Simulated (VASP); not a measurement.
Crystal: ScAl3As4.

```xyz
8
Lattice="-3.5551 3.5551 3.5551 3.5551 -3.5551 3.5551 3.5551 3.5551 -3.5551" Properties=species:S:1:pos:R:3 pbc="T T T"
Sc    0.0000    0.0000    0.0000
Al    3.5551    0.0000    0.0000
Al    0.0000    3.5551    0.0000
Al    0.0000    0.0000    3.5551
As   -1.2165    1.2165    1.2165
As    1.2165   -1.2165    1.2165
As    1.2165    1.2165   -1.2165
As    2.3387    2.3387    2.3387
```

The cell was generated, and may not be a known phase.

```yaml
Program: VASP 6.6.1
Task: relaxation of cell and atoms
Functional: PBE
Potentials_or_basis: VASP PAW PBE potentials, release 64 (Sc_sv, Al, As)
Cutoff: 500 eV
k_mesh: 3 × 3 × 3
Occupations: gaussian, width 0.2 eV
Spin: no spin polarisation
```

At the start: pressure 11.3 GPa; volume 22.47 Å³/atom.

Question: Where does the relaxation end?

Answer: Over 12 steps the energy falls by 1322.6 meV/atom and the volume is 18.06 Å³/atom (-19.6 %); space group I-43m (No. 217, to 0.1 Å) before, Im-3m (No. 229, to 0.1 Å).

The path:
```csv
step,energy change (eV),largest force (eV/Å),pressure (GPa),volume (Å³)
1,0.0000,9.8372,11.35,179.73
2,-6.1825,0.0172,-10.81,224.38
3,-6.6946,1.1846,-8.38,211.38
4,-8.7390,1.1828,-6.18,179.14
5,-9.8505,1.3014,2.21,148.39
6,-9.8511,1.3399,4.91,143.23
7,-10.3657,0.5982,2.94,141.96
8,-10.5303,0.1965,2.42,140.97
9,-10.5493,0.0705,2.50,140.55
10,-10.5505,0.0349,2.57,140.42
11,-10.5426,0.0546,-2.41,149.22
12,-10.5810,0.0490,0.07,144.47
```

Final structure:
```xyz
8
Lattice="-3.3055 3.3055 3.3055 3.3055 -3.3055 3.3055 3.3055 3.3055 -3.3055" Properties=species:S:1:pos:R:3 pbc="T T T"
Sc    0.0000    0.0000    0.0000
Al    3.3055    0.0000    0.0000
Al    0.0000    3.3055    0.0000
Al    0.0000    0.0000    3.3055
As    1.6680   -1.6680    4.9430
As    1.6375   -1.6375    1.6375
As    1.6375    1.6375   -1.6375
As    1.6680    1.6680    1.6680
```

Caveat: the k points lie up to 0.45 Å⁻¹ apart in the final cell; the volume moved by over 15 % at a fixed basis, so the end points are rough; the relaxation stopped at a loose force limit of 0.08 eV/Å, so its end isn't a converged minimum.

Time and hardware: the PBE cell relaxation behind this (8 atoms in its input) took 3 min (wall time) on one MPI rank of Intel Xeon 6975P-C (Granite Rapids). Command: `mpirun -np 1 vasp_std > vasp.out`. The host was shared with other jobs, which can slow a run.
